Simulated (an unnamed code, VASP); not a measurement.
One calculation of CoO, two programs

File INCAR:

```
SYSTEM = CoO
PREC     = Accurate       ! precision mode
ENCUT    = 700            ! plane-wave cutoff, eV
EDIFF    = 1E-6           ! SCF threshold, eV
ISMEAR   = -1             ! smearing method
SIGMA    = 0.05           ! smearing width, eV
LREAL    = .FALSE.        ! projectors in reciprocal space
LASPH    = .TRUE.         ! aspherical terms in the spheres
NELM     = 200            ! most SCF steps
ALGO     = Normal         ! electronic algorithm
ISIF     = 2              ! what is computed and relaxed
LWAVE    = .FALSE.        ! write WAVECAR
LCHARG   = .FALSE.        ! write CHGCAR
ISPIN    = 2              ! spin polarisation
MAGMOM   = 1.71 0         ! initial moments
LORBIT   = 11             ! projections on sites
LMAXMIX  = 4              ! l up to which the mixer works
GGA      = PE             ! functional
NBANDS   = 22             ! bands
GGA_COMPAT= .FALSE.
```

Contents of KPOINTS:

```
Automatic mesh
0
G
  10 10 10
  0 0 0
```

File POSCAR:

```
CoO
1.0
    2.5705263100      0.0000000000      0.0000000000
    0.0000000000      2.5705263100      0.0000000000
    0.0000000000      0.0000000000      2.5705263100
Co O
1 1
Direct
    0.0000000000      0.0000000000      0.0000000000
    0.5000000000      0.5000000000      0.5000000000
```

File input.yaml:

```yaml
crystal:
  lattice:
    - [2.57052631, 0.0, 0.0]
    - [0.0, 2.57052631, 0.0]
    - [0.0, 0.0, 2.57052631]
  atoms:
    - { symbol: Co, position: [0.0, 0.0, 0.0], spin: 1.71 }
    - { symbol: O, position: [0.5, 0.5, 0.5] }
hamiltonian:
  xc: pbe
  pseudopotentials: { kind: paw }
magnetization:
  spin_polarized: true
kpoints:
  mp_grid: { grid: [10, 10, 10] }
scf:
  occupations: { method: fermi_dirac, width: 0.05 }
output:
  forces: true
  stress: true
  eigenvalues: true
  write_density: true
  write_potential: true
  elf: true
  volumetric_format: npy
```

Alike in both runs: task single point; functional PBE; k mesh 10 × 10 × 10; occupations fermi-dirac, width 0.05 eV; collinear spin.

|  | VASP | unnamed code |
| --- | --- | --- |
| version | VASP 6.6.1 | unnamed code |
| potentials or method | VASP PAW PBE potentials, release 64 (Co_sv, O) | unnamed-code PAW |
| plane-wave cutoff (eV) | 700 | 420 |
| valence electrons in the cell | 23 | 23 |

The unnamed code gave:

| Property | Result |
| --- | --- |
| gap on the k mesh at the Fermi level (eV) | none |
| pressure (GPa) | 11.7 |
| net moment per atom (μB) | 1.50 |
| size of the moment on the site where the two differ most (μB) | 0.48 |

Problem. Estimate VASP's values.

Solution. gap on the k mesh at the Fermi level (eV): none; pressure (GPa): 10.5; net moment per atom (μB): 1.50; size of the moment on the site where the two differ most (μB): 0.45.

Site moments also hang on the region over which each program counts them. A gap of «none» marks a metal or a gap that the smearing closes.

Time and hardware:

- unnamed code: 1.5 s of wall time on 2 threads of an Intel Xeon 6975P-C (Granite Rapids), started by `dft run input.yaml --threads 2 --pin off --max-ram 5632MiB --backend cpu --events-out ev --progress --plain --runs-dir out`.

Each run was timed once on a shared host, so it is rough. A time includes anything else that the run computed. The unnamed code was a development build.
